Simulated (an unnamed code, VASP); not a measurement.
# NaTe2: VASP beside the unnamed code

```
CELL_PARAMETERS angstrom
3.18107 -3.18141 0.00971
3.18107 3.18141 0.00971
-0.05890 0.00000 9.96090
ATOMIC_POSITIONS crystal
Na 0.99938 0.00062 0.50000
Na 0.99983 0.00017 0.00000
Te 0.99927 0.50046 0.75003
Te 0.99950 0.50070 0.25002
Te 0.49930 0.00050 0.74998
Te 0.49954 0.00073 0.24997
```

Change from the starting cell: the structure that the rattled cell fell into.

Alike in both runs: functional PBE; k mesh 8 × 8 × 4; occupations gaussian, width 0.1 eV; no spin polarisation.

The unnamed code relaxed the structure, and its values are those at the end. VASP's run is a single point on that final structure, the one shown.

|  | VASP | unnamed code |
| --- | --- | --- |
| version | VASP 6.6.1 | unnamed code |
| potentials or method | VASP PAW PBE potentials, release 64 (Na_pv, Te) | scalar-relativistic, plane waves, PAW |
| plane-wave cutoff (eV) | 520 | 420 |
| valence electrons in the cell | 38 | 82 |

```tsv
	VASP	unnamed code	unnamed code less VASP
gap on the k mesh at the Fermi level (eV)	none	none	-
pressure (GPa)	0.0	0.0	+0.01
```

A gap of «none» marks a metal or a gap that the smearing closes. VASP's potentials hold 38 valence electrons a cell and the unnamed code's 82, so a difference there can come from the potentials and not from the codes.

Neither program's run includes spin-orbit coupling.

Run times:

|  | VASP | unnamed code |
| --- | --- | --- |
| wall time | not given | 5.2 min |
| run on | 1 core | 1 thread |
| processor | Intel Xeon 6975P-C (Granite Rapids) | Arm Neoverse V2 |
| launch command | `mpirun -np 1 vasp_std > vasp.out` | `dft run input.yaml --threads 1 --pin off --max-ram 2560MiB --backend cpu --events-out ev --progress --plain --runs-dir out` |

Each run was timed once on a host shared with other jobs, which can slow it. The unnamed code's time covers its whole relaxation, of 5 steps. The unnamed code was a development build. These times show the scale of the cost.
